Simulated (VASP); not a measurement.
Input of a VASP 6.6.1 run:

File INCAR:

```
PREC = Accurate
ENCUT = 520
EDIFF = 1E-6
ISMEAR = -5
SIGMA = 0.1
LREAL = F
LASPH = T
NELM = 60
ALGO = Normal
ISIF = 2
LWAVE = F
LCHARG = T
GGA = PE
LELF = T
LVHAR = T
NBANDS = 18
```

KPOINTS

```
regular mesh
0
Gamma
  13 13 13
```

POSCAR

```
Lu
1.0
    3.2656479765      0.0000000000      0.0000000000
    0.0000000000      3.2656479765      0.0000000000
    0.0000000000      0.0000000000      3.2656479765
Lu
1
Direct
    0.0000000000      0.0000000000      0.0000000000
```

Potentials or basis: VASP PAW PBE potentials, release 64 (Lu).

Launch:

```bash
$ cat potpaw_PBE.64/Lu/POTCAR > POTCAR
$ mpirun -np 1 vasp_std > vasp.out
```

Task: Estimate the pressure.

Result: -1.3 GPa.

Task: Estimate the band gap on the k mesh.

Result: Zero (an odd number of electrons rules out a gap without spin polarisation).

Caveat: spin-orbit coupling is left out, which moves the levels of the heavy elements; tetrahedron occupations give inexact forces and stress in metals.

Cost: the PBE single point behind this needed 11 s (wall time) on one MPI rank of Intel Xeon 8481C. The host was shared with other jobs.
